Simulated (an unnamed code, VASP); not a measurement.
Al2Au in VASP and in the unnamed code

```
CELL_PARAMETERS angstrom
-3.11393 3.11393 2.67222
3.11393 -3.11393 2.67222
3.11393 3.11393 -2.67222
ATOMIC_POSITIONS crystal
Al 0.14951 0.64951 0.79903
Al 0.64951 0.85049 0.50000
Al 0.85049 0.35049 0.20097
Al 0.35049 0.14951 0.50000
Au 0.75000 0.75000 0.00000
Au 0.25000 0.25000 0.00000
```

Alike in both runs: functional r2SCAN; k mesh 10 × 10 × 10; occupations gaussian, width 0.1 eV; no spin polarisation.

The unnamed code relaxed the structure, and its values are those at the end. VASP's run is a single point on that final structure, the one shown.

|  | VASP | unnamed code |
| --- | --- | --- |
| version | VASP 6.6.1 | unnamed code |
| potentials or method | VASP PAW PBE potentials, release 64 (Al, Au) | scalar-relativistic, plane waves, PAW |
| plane-wave cutoff (eV) | 520 | 500 |
| valence electrons in the cell | 34 | 50 |

|  | VASP | unnamed code | unnamed code less VASP |
| --- | --- | --- | --- |
| gap on the k mesh at the Fermi level (eV) | none | none | - |
| pressure (GPa) | -0.2 | 0.0 | +0.22 |

VASP's potentials were made for PBE, not for r2SCAN. A gap of «none» marks a metal or a gap that the smearing closes. VASP's potentials hold 34 valence electrons a cell and the unnamed code's 50, so a difference there can come from the potentials and not from the codes.

Neither program's run includes spin-orbit coupling.

Run times:

|  | VASP | unnamed code |
| --- | --- | --- |
| wall time | not given | 201 s |
| run on | 1 core | 1 thread |
| processor | Intel Xeon Platinum 8259CL (Skylake/Cascade Lake) | Arm Neoverse V1 |
| launch command | `mpirun -np 1 vasp_std > vasp.out` | `dft run input.yaml --threads 1 --pin off --max-ram 2560MiB --backend cpu --events-out ev --progress --plain --runs-dir out` |

Each run was timed once on a shared host, so it is rough. The unnamed code's time covers its whole relaxation, of 5 steps. The unnamed code was a development build.
